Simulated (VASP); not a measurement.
# SnSe (F-43m) in VASP: settings compared

Aim: see how the results for SnSe move with the level of theory and the settings. Levels: PBE, r2SCAN. Tasks: single point.

Everything below comes from runs of VASP 6.6.1. Logs are shortened: lines on timing, memory, paths and dates and some standing lists are left out, and cuts for length are marked.

## (1) The cell of the first run

Symmetry: F-43m, No. 216, cubic system. The conventional cell has a = 6.710 Å, b = 6.710 Å, c = 6.710 Å, α = 90.00°, β = 90.00°, γ = 90.00°. Within 3.8 Å of Sn (site symmetry -43m) lie 4 Se at 2.91 Å. Se (site symmetry -43m) has 4 Sn at 2.91 Å within 3.8 Å.

## (2) Single point, PBE (37.76 Å³/atom)

INCAR reads:

```
SYSTEM = SnSe
ALGO = Normal
EDIFF = 1E-7
ENCUT = 520
GGA = PE
ISIF = 2
ISMEAR = -1
LASPH = .TRUE.
LCHARG = .FALSE.
LREAL = .FALSE.
LWAVE = .FALSE.
NBANDS = 17
NELM = 100
PREC = Accurate
SIGMA = 0.02
```

KPOINTS reads:

```
k-points
0
G
  6 6 6
  0 0 0
```

POSCAR reads:

```
SnSe
1.0
    0.0000000000      3.3548971724      3.3548971724
    3.3548971724      0.0000000000      3.3548971724
    3.3548971724      3.3548971724      0.0000000000
Sn Se
1 1
Direct
    0.0000000000      0.0000000000      0.0000000000
    0.2500000000      0.2500000000      0.2500000000
```

Potentials or basis: VASP PAW PBE potentials, release 64 (Sn_d, Se).

On the command line:

```console
> cat potpaw_PBE.64/Sn_d/POTCAR potpaw_PBE.64/Se/POTCAR > POTCAR
> mpirun -np 1 vasp_std > vasp.out
```

OUTCAR:

```text
SYSTEM = SnSe
   EDIFF = 1E-7
   ENCUT = 520
   GGA = PE
   ISIF = 2
   ISMEAR = -1
   LASPH = .TRUE.
   LREAL = .FALSE.
   NELM = 100
   PREC = Accurate

 ion  position               nearest neighbor table
   1  0.000  0.000  0.000-   2 2.91   2 2.91   2 2.91   2 2.91
   2  0.250  0.250  0.250-   1 2.91   1 2.91   1 2.91   1 2.91

  LATTYP: Found a face centered cubic cell.
 ALAT       =     6.7097943448

  Lattice vectors:

 A1 = (   0.0000000000,   3.3548971724,   3.3548971724)
 A2 = (   3.3548971724,   0.0000000000,   3.3548971724)
 A3 = (   3.3548971724,   3.3548971724,   0.0000000000)

Analysis of symmetry for initial positions (statically):
=====================================================================
 Subroutine PRICEL returns:
 Original cell was already a primitive cell.

 Routine SETGRP: Setting up the symmetry group for a
 face centered cubic supercell.

 Subroutine GETGRP returns: Found 24 space group operations
 (whereof 24 operations were pure point group operations)
 out of a pool of 48 trial point group operations.

The static configuration has the point symmetry T_d .

Analysis of symmetry for dynamics (positions and initial velocities):
=====================================================================
 Subroutine PRICEL returns:
 Original cell was already a primitive cell.

 Routine SETGRP: Setting up the symmetry group for a
 face centered cubic supercell.

 Subroutine GETGRP returns: Found 24 space group operations
 (whereof 24 operations were pure point group operations)
 out of a pool of 48 trial point group operations.

The dynamic configuration has the point symmetry T_d .

 Subroutine INISYM returns: Found 24 space group operations
 (whereof 24 operations are pure point group operations),
 and found     1 'primitive' translations

----------------------------------------------------------------------------------------

                                     Primitive cell

  volume of cell :      75.5210

  direct lattice vectors                    reciprocal lattice vectors
     0.000000000  3.354897172  3.354897172    -0.149035864  0.149035864  0.149035864
     3.354897172  0.000000000  3.354897172     0.149035864 -0.149035864  0.149035864
     3.354897172  3.354897172  0.000000000     0.149035864  0.149035864 -0.149035864

  length of vectors
     4.744541082  4.744541082  4.744541082     0.258137689  0.258137689  0.258137689

  position of ions in fractional coordinates (direct lattice)
     0.000000000  0.000000000  0.000000000
     0.250000000  0.250000000  0.250000000

  ion indices of the primitive-cell ions
   primitive index   ion index
                 1           1
                 2           2

----------------------------------------------------------------------------------------

 KPOINTS: k-points

Automatic generation of k-mesh.
 Grid dimensions read from file:
 generate k-points for:    6    6    6

 Generating k-lattice:

  Cartesian coordinates                     Fractional coordinates (reciprocal lattice)
    -0.024839311  0.024839311  0.024839311     0.166666667  0.000000000  0.000000000
     0.024839311 -0.024839311  0.024839311     0.000000000  0.166666667  0.000000000
     0.024839311  0.024839311 -0.024839311     0.000000000  0.000000000  0.166666667

  Length of vectors
     0.043022948  0.043022948  0.043022948

  Shift w.r.t. Gamma in fractional coordinates (k-lattice)
     0.000000000  0.000000000  0.000000000

 Subroutine IBZKPT returns following result:
 ===========================================

 Found     16 irreducible k-points:

 Following reciprocal coordinates:
            Coordinates               Weight
  0.000000  0.000000  0.000000      1.000000
  0.166667  0.000000  0.000000      8.000000
  0.333333  0.000000  0.000000      8.000000
  0.500000  0.000000  0.000000      4.000000
  0.166667  0.166667  0.000000      6.000000
  0.333333  0.166667  0.000000     24.000000
[... 8 lines left out ...]
 -0.333333  0.333333  0.166667     24.000000
 -0.333333  0.500000  0.166667     12.000000
   k-points           NKPTS =     16   k-points in BZ     NKDIM =     16   number of bands    NBANDS=     17
   number of dos      NEDOS =    301   number of ions     NIONS =      2
   total plane-waves  NPLWV =  46656
   dimension x,y,z NGX =    36 NGY =   36 NGZ =   36
   dimension x,y,z NGXF=    72 NGYF=   72 NGZF=   72
   ions per type =               1   1
   NGX,Y,Z   is equivalent  to a cutoff of  12.61, 12.61, 12.61 a.u.
   NGXF,Y,Z  is equivalent  to a cutoff of  25.23, 25.23, 25.23 a.u.
 SYSTEM =  SnSe
   PREC   = accura    normal or accurate (medium, high low for compatibility)
   ISTART =      0    job   : 0-new  1-cont  2-samecut
   ICHARG =      2    charge: 1-file 2-atom 10-const
   ISPIN  =      1    spin polarized calculation?
   LNONCOLLINEAR =      F non collinear calculations
   LSORBIT =      F    spin-orbit coupling
   LASPH  =      T    aspherical Exc in radial PAW
   ENCUT  =  520.0 eV  38.22 Ry    6.18 a.u.   8.82  8.82  8.82*2*pi/ulx,y,z
   NELM   =    100;   NELMIN=  2; NELMDL= -5     # of ELM steps
   EDIFF  = 0.1E-06   stopping-criterion for ELM
   LREAL  =      F    real-space projection
   EDIFFG = 0.1E-05   stopping-criterion for IOM
   NSW    =      0    number of steps for IOM
   IBRION =     -1    ionic relax: 0-MD 1-quasi-New 2-CG
   NFREE  =      0    steps in history (QN), initial steepest desc. (CG)
   ISIF   =      2    stress and relaxation
   ISYM   =      2    0-nonsym 1-usesym 2-fastsym
   POTIM  = 0.5000    time-step for ionic-motion
   TEBEG  =    0.0;   TEEND  =   0.0 temperature during run
   PSTRESS=    0.0 pullay stress
   NELECT =      20.0000    total number of electrons
   NUPDOWN=      -1.0000    fix difference up-down
   EMIN   =  10.00;   EMAX   =-10.00  energy-range for DOS
   EFERMI =   0.00;   METHOD = LEGACY
   ISMEAR =    -1;   SIGMA  =   0.02  broadening in eV -4-tet -1-fermi 0-gaus
   EFERMI_NEDOS =   21; number of points for ismear=-14 and -15
   IALGO  =     38    algorithm
   IMIX   =      4    mixing-type and parameters
     AMIX     =   0.40;   BMIX     =  1.00
     AMIX_MAG =   1.60;   BMIX_MAG =  1.00
  volume/ion in A,a.u.               =      37.76       254.82
  Fermi-wavevector in a.u.,A,eV,Ry     =   1.051306  1.986679 15.037748  1.105243
  Thomas-Fermi vector in A             =   2.186343
   LORBIT       =      0    0 simple, 1 ext, 2 COOP (PROOUT), +10 PAW based schemes
   GGA     = PE    functional components
   LHFCALC =     F    Hartree Fock is set to
   AEXX    =    0.0000 exact exchange contribution
   IVDW    =     0    specifies the selected vdW correction
   LEPSILON=     F    determine dielectric tensor
   LRPA    =     F    only Hartree local field effects (RPA)
 non-spin polarized calculation
  energy-cutoff  :      520.00
  volume of cell :       75.52
 maximum number of plane-waves:      2085
   NGX = 17   NGY = 17   NGZ = 17

 number of electron      20.0000008 magnetization

 Free energy of the ion-electron system (eV)
  ---------------------------------------------------
  ext. energy  EPLUGINS =         0.00000000
  ---------------------------------------------------
  free energy    TOTEN  =        -7.74693805 eV

  energy without entropy =       -7.74655091  energy(sigma->0) =       -7.74674448

 E-fermi :   3.0245     XC(G=0):  -7.8678

 val. band max:        2.9476558475   @ k =  -0.3333   0.5000   0.1667
 cond. band min:       3.0722271331   @ k =   0.5000   0.5000   0.0000
 fundamental gap:      0.1245712856
 Fermi energy:         3.0244692727

 k-point     1 :       0.0000    0.0000    0.0000
  band No.  band energies     occupation
      1     -18.7046      2.00000
      2     -18.7046      2.00000
      3     -18.7046      2.00000
      4     -18.6912      2.00000
      5     -18.6912      2.00000
      6     -10.2438      2.00000
[... 9 lines left out ...]
     16      10.5108      0.00000
     17      11.6831      0.00000

 k-point     2 :       0.1667    0.0000    0.0000
  band No.  band energies     occupation
      1     -18.7054      2.00000
      2     -18.7037      2.00000
      3     -18.7037      2.00000
      4     -18.6911      2.00000
      5     -18.6911      2.00000
      6     -10.1385      2.00000
[... 9 lines left out ...]
     16       9.8721      0.00000
     17      11.1093      0.00000

 k-point     3 :       0.3333    0.0000    0.0000
  band No.  band energies     occupation
      1     -18.7073      2.00000
      2     -18.7023      2.00000
      3     -18.7023      2.00000
      4     -18.6907      2.00000
      5     -18.6907      2.00000
      6      -9.9041      2.00000
[... 9 lines left out ...]
     16      10.0222      0.00000
     17      11.5227      0.00000

 k-point     4 :       0.5000    0.0000    0.0000
  band No.  band energies     occupation
      1     -18.7082      2.00000
      2     -18.7017      2.00000
      3     -18.7017      2.00000
      4     -18.6904      2.00000
      5     -18.6904      2.00000
      6      -9.7717      2.00000
[... 9 lines left out ...]
     16      10.9407      0.00000
     17      10.9407      0.00000
[... 183 lines left out ...]
      1     -18.7097      2.00000
      2     -18.7009      2.00000
      3     -18.6997      2.00000
      4     -18.6919      2.00000
      5     -18.6900      2.00000
      6      -9.7367      2.00000
[... 9 lines left out ...]
     16      11.4092      0.00000
     17      12.6322      0.00000

 k-point    15 :      -0.3333    0.3333    0.1667
  band No.  band energies     occupation
      1     -18.7098      2.00000
      2     -18.7010      2.00000
      3     -18.6989      2.00000
      4     -18.6916      2.00000
      5     -18.6901      2.00000
      6      -9.6434      2.00000
[... 9 lines left out ...]
     16      11.1627      0.00000
     17      12.4780      0.00000

 k-point    16 :      -0.3333    0.5000    0.1667
  band No.  band energies     occupation
      1     -18.7114      2.00000
      2     -18.6999      2.00000
      3     -18.6979      2.00000
      4     -18.6924      2.00000
      5     -18.6896      2.00000
      6      -9.5985      2.00000
[... 9 lines left out ...]
     16      11.9454      0.00000
     17      12.0680      0.00000

------------------------ aborting loop because EDIFF is reached ----------------------------------------

  FORCE on cell =-STRESS in cart. coord.  units (eV):
  Direction    XX          YY          ZZ          XY          YZ          ZX
  --------------------------------------------------------------------------------------
  -------------------------------------------------------------------------------------
  Total        0.4843328      0.4843328      0.4843328      0.0000000      0.0000000     -0.0000000
  in kB       10.2751182     10.2751182     10.2751182      0.0000000      0.0000000     -0.0000000
  external PRESSURE =      10.2751182 kB  Pullay stress =       0.0000000 kB

 VOLUME and BASIS-vectors are now :
 -----------------------------------------------------------------------------
  energy-cutoff  :      520.00
  volume of cell :       75.52
      direct lattice vectors                 reciprocal lattice vectors
     0.000000000  3.354897172  3.354897172    -0.149035864  0.149035864  0.149035864
     3.354897172  0.000000000  3.354897172     0.149035864 -0.149035864  0.149035864
     3.354897172  3.354897172  0.000000000     0.149035864  0.149035864 -0.149035864

 POSITION                                       TOTAL-FORCE (eV/Angst)
 -----------------------------------------------------------------------------------
      0.00000      0.00000      0.00000        -0.000000     -0.000000     -0.000000
      1.67745      1.67745      1.67745         0.000000      0.000000      0.000000
 -----------------------------------------------------------------------------------
    total drift:                               -0.000000     -0.000000     -0.000000

  FREE ENERGIE OF THE ION-ELECTRON SYSTEM (eV)
  ---------------------------------------------------
  free  energy   TOTEN  =        -7.7469380538 eV

  energy  without entropy=       -7.7465509098  energy(sigma->0) =       -7.74674448
```

It took 11 s on 1 thread of Intel Xeon 6975P-C (Granite Rapids), shared host; peak memory 0.2 GiB.

What came out:

```yaml
Free_energy: -7.7469 eV
Pressure: 1.0 GPa
Band_gap_on_the_k_mesh: 0.12 eV (least direct gap 0.63 eV)
```

Caveat: the structure was generated, so it needn't be the stable form of SnSe; semilocal functionals underestimate gaps, and a narrow one can read as zero; spin-orbit coupling is left out, which moves the levels of the heavy elements.

## (3) Single point, PBE

This run uses another cell than the first one, of 38.93 Å³/atom.

INCAR reads:

```
ALGO = Normal
EDIFF = 1E-6
ENCUT = 520
GGA = PE
ISIF = 2
ISMEAR = -1
LASPH = True
LCHARG = False
LREAL = False
LWAVE = False
NBANDS = 17
NELM = 100
PREC = Accurate
SIGMA = 0.02
```

KPOINTS reads:

```
k-points
0
Gamma
  6 6 6
```

POSCAR reads:

```
SnSe
1.0
    0.0000000000      3.3891331816      3.3891331816
    3.3891331816      0.0000000000      3.3891331816
    3.3891331816      3.3891331816      0.0000000000
Sn Se
1 1
Direct
    0.0000000000      0.0000000000      0.0000000000
    0.2500000000      0.2500000000      0.2500000000
```

Potentials or basis: VASP PAW PBE potentials, release 64 (Sn_d, Se).

On the command line:

```console
> cat potpaw_PBE.64/Sn_d/POTCAR potpaw_PBE.64/Se/POTCAR > POTCAR
> mpirun -np 1 vasp_std > vasp.out
```

OUTCAR:

```text
EDIFF = 1E-6
   ENCUT = 520
   GGA = PE
   ISIF = 2
   ISMEAR = -1
   LASPH = True
   LREAL = False
   NELM = 100
   PREC = Accurate

 ion  position               nearest neighbor table
   1  0.000  0.000  0.000-   2 2.94   2 2.94   2 2.94   2 2.94
   2  0.250  0.250  0.250-   1 2.94   1 2.94   1 2.94   1 2.94

  LATTYP: Found a face centered cubic cell.
 ALAT       =     6.7782663632

  Lattice vectors:

 A1 = (   0.0000000000,   3.3891331816,   3.3891331816)
 A2 = (   3.3891331816,   0.0000000000,   3.3891331816)
 A3 = (   3.3891331816,   3.3891331816,   0.0000000000)

Analysis of symmetry for initial positions (statically):
=====================================================================
 Subroutine PRICEL returns:
 Original cell was already a primitive cell.

 Routine SETGRP: Setting up the symmetry group for a
 face centered cubic supercell.

 Subroutine GETGRP returns: Found 24 space group operations
 (whereof 24 operations were pure point group operations)
 out of a pool of 48 trial point group operations.

[... 148 lines left out ...]
  free energy    TOTEN  =        -7.75483221 eV

  energy without entropy =       -7.75476371  energy(sigma->0) =       -7.75479796

 E-fermi :   2.7811     XC(G=0):  -7.7403

 val. band max:        2.6608509974   @ k =  -0.3333   0.5000   0.1667
 cond. band min:       2.8735406947   @ k =   0.5000   0.5000   0.0000
 fundamental gap:      0.2126896973
 Fermi energy:         2.7811307416

 k-point     1 :       0.0000    0.0000    0.0000
  band No.  band energies     occupation
      1     -18.9622      2.00000
      2     -18.9622      2.00000
      3     -18.9622      2.00000
      4     -18.9513      2.00000
      5     -18.9513      2.00000
      6     -10.3356      2.00000
[... 297 lines left out ...]
      4     -18.9523      2.00000
      5     -18.9499      2.00000
      6      -9.7403      2.00000
[... 9 lines left out ...]
     16      11.6352      0.00000
     17      11.7609      0.00000

------------------------ aborting loop because EDIFF is reached ----------------------------------------

  FORCE on cell =-STRESS in cart. coord.  units (eV):
  Direction    XX          YY          ZZ          XY          YZ          ZX
  --------------------------------------------------------------------------------------
  -------------------------------------------------------------------------------------
  Total        0.0142738      0.0142738      0.0142738      0.0000000      0.0000000      0.0000000
  in kB        0.2937348      0.2937348      0.2937348      0.0000000      0.0000000      0.0000000
  external PRESSURE =       0.2937348 kB  Pullay stress =       0.0000000 kB

 VOLUME and BASIS-vectors are now :
 -----------------------------------------------------------------------------
  energy-cutoff  :      520.00
  volume of cell :       77.86
      direct lattice vectors                 reciprocal lattice vectors
     0.000000000  3.389133182  3.389133182    -0.147530349  0.147530349  0.147530349
     3.389133182  0.000000000  3.389133182     0.147530349 -0.147530349  0.147530349
     3.389133182  3.389133182  0.000000000     0.147530349  0.147530349 -0.147530349

 POSITION                                       TOTAL-FORCE (eV/Angst)
 -----------------------------------------------------------------------------------
      0.00000      0.00000      0.00000         0.000000      0.000000      0.000000
      1.69457      1.69457      1.69457        -0.000000     -0.000000     -0.000000
 -----------------------------------------------------------------------------------
    total drift:                               -0.000000     -0.000000     -0.000000

  FREE ENERGIE OF THE ION-ELECTRON SYSTEM (eV)
  ---------------------------------------------------
  free  energy   TOTEN  =        -7.7548322138 eV

  energy  without entropy=       -7.7547637099  energy(sigma->0) =       -7.75479796
```

stdout:

```text
POSCAR found type information on POSCAR SnSe
 POSCAR found :  2 types and       2 ions
 scaLAPACK will be used
 LDA part: xc-table for (Slater+PW92), standard interpolation
 POSCAR, INCAR and KPOINTS ok, starting setup
 FFT: planning ... GRIDC
 FFT: planning ... GRID_SOFT
 FFT: planning ... GRID
 WAVECAR not read
 entering main loop
```

It took 11 s on 1 thread of Intel Xeon 6975P-C (Granite Rapids), shared host; peak memory 0.2 GiB.

Results:

| Property | Result |
| --- | --- |
| Free energy | -7.7548 eV |
| Pressure | 0.0 GPa |
| Band gap on the k mesh | 0.21 eV (least direct gap 0.68 eV) |

Caveat: the structure was generated, so it needn't be the stable form of SnSe; semilocal functionals underestimate gaps, and a narrow one can read as zero; spin-orbit coupling is left out, which moves the levels of the heavy elements. A k mesh can miss the band edges.

## (4) Single point, PBE (40.10 Å³/atom)

This run uses another cell than the first one, of 40.10 Å³/atom.

INCAR reads:

```
SYSTEM = SnSe
PREC     = Accurate       ! precision mode
ENCUT    = 520            ! plane-wave cutoff, eV
EDIFF    = 1E-6           ! SCF threshold, eV
ISMEAR   = -1             ! smearing method
SIGMA    = 0.02           ! smearing width, eV
LREAL    = .FALSE.        ! projectors in reciprocal space
LASPH    = .TRUE.         ! aspherical terms in the spheres
NELM     = 60             ! most SCF steps
ALGO     = Normal         ! electronic algorithm
ISIF     = 2              ! what is computed and relaxed
LWAVE    = .FALSE.        ! write WAVECAR
LCHARG   = .FALSE.        ! write CHGCAR
GGA      = PE             ! functional
NBANDS   = 17             ! bands
```

KPOINTS reads:

```
regular mesh
0
G
  6 6 6
  0 0 0
```

POSCAR reads:

```
SnSe
1.0
    0.0000000000      3.4226911382      3.4226911382
    3.4226911382      0.0000000000      3.4226911382
    3.4226911382      3.4226911382      0.0000000000
Sn Se
1 1
Direct
    0.0000000000      0.0000000000      0.0000000000
    0.2500000000      0.2500000000      0.2500000000
```

On the command line:

```console
> cat potpaw_PBE.64/Sn_d/POTCAR potpaw_PBE.64/Se/POTCAR > POTCAR
> mpirun -np 1 vasp_std > vasp.out
```

It took 11 s on 1 thread of Intel Xeon 6975P-C (Granite Rapids), shared host; peak memory 0.2 GiB.

It converged, with:

```yaml
Free_energy: -7.7490 eV
Pressure: -0.8 GPa
Band_gap_on_the_k_mesh: 0.29 eV (least direct gap 0.73 eV)
```

Levels at points of the mesh, in eV from the valence-band top:
| k point | band 8 | band 9 | band 10 | band 11 | band 12 | band 13 |
| --- | --- | --- | --- | --- | --- | --- |
| (0.00, 0.00, 0.00) | -1.96 | -1.96 | -1.96 | 1.66 | 1.66 | 1.66 |
| (0.50, 0.00, 0.00) | -2.45 | -2.45 | -1.94 | 2.40 | 2.40 | 3.36 |
| (0.50, 0.50, 0.00) | -3.09 | -3.09 | -0.44 | 0.29 | 4.32 | 4.32 |

Caveat: the structure was generated, so it needn't be the stable form of SnSe; semilocal functionals underestimate gaps, and a narrow one can read as zero; spin-orbit coupling is left out, which moves the levels of the heavy elements. A k mesh can miss the band edges.

(Part 1 of 2 ends here.)

The gap in the log of VASP goes by the Fermi energy; the results here count the filled bands.